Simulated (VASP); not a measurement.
Write the native input for VASP 6.6.1 that does the following.

| Quantity | Value |
| --- | --- |
| Task | single point |
| Functional | PBE |
| Dispersion | D3(BJ) |
| Potentials or basis | VASP PAW PBE potentials, release 64 (B, N) |
| Cutoff | 520 eV |
| k mesh | 12 × 12 × 1 |
| Occupations | gaussian, width 0.02 eV |
| Spin | no spin polarisation |
| Dipole correction | yes |
| Further INCAR settings | ALGO = Normal; EDIFF = 1e-06; NBANDS = 11; NELMDL = -8 |

The structure of BN lies in POSCAR:

```
BN
1.0
    2.3200000000      0.0000000000      0.0000000000
   -1.1600000000      2.0091789368      0.0000000000
    0.0000000000      0.0000000000     28.0000000000
B N
1 1
Direct
    0.3333333333      0.6666666667      0.5101964286
    0.6666666667      0.3333333333      0.4898035714
```

These files were run (other wordings do the same):

INCAR

```
ALGO     = Normal         # electronic algorithm
DIPOL    = 0.5 0.5 0.500
EDIFF    = 1E-6           # SCF threshold, eV
ENCUT    = 520            # plane-wave cutoff, eV
GGA      = PE             # functional
GGA_COMPAT= F            
IDIPOL   = 3            
ISIF     = 2              # what is computed and relaxed
ISMEAR   = 0              # smearing method
IVDW     = 12             # dispersion correction
LASPH    = T              # aspherical terms in the spheres
LCHARG   = T              # write CHGCAR
LDIPOL   = T            
LELF     = T              # ELF
LREAL    = F              # projectors in reciprocal space
LVACPOTAV= T            
LVHAR    = T            
LWAVE    = F              # write WAVECAR
NBANDS   = 11             # bands
NELM     = 120            # most SCF steps
NELMDL   = -8           
PREC     = Accurate       # precision mode
SIGMA    = 0.02           # smearing width, eV
```

KPOINTS

```
k-points
0
Gamma
  12 12 1
```

Potentials or basis: VASP PAW PBE potentials, release 64 (B, N).

Run with:

```bash
$ cat potpaw_PBE.64/B/POTCAR potpaw_PBE.64/N/POTCAR > POTCAR
$ mpirun -np 1 vasp_std > vasp.out
```

Results of the run:

| Quantity | Value |
| --- | --- |
| Largest force | 7.859 eV/Å |
| Band gap on the k mesh | zero (filled and empty bands touch) |
| Dispersion energy per atom | -0.085 eV |

Wall time 46 s on 1 thread of AMD EPYC 7R13 Processor (Zen 3) (shared host), peak memory 0.22 GiB.
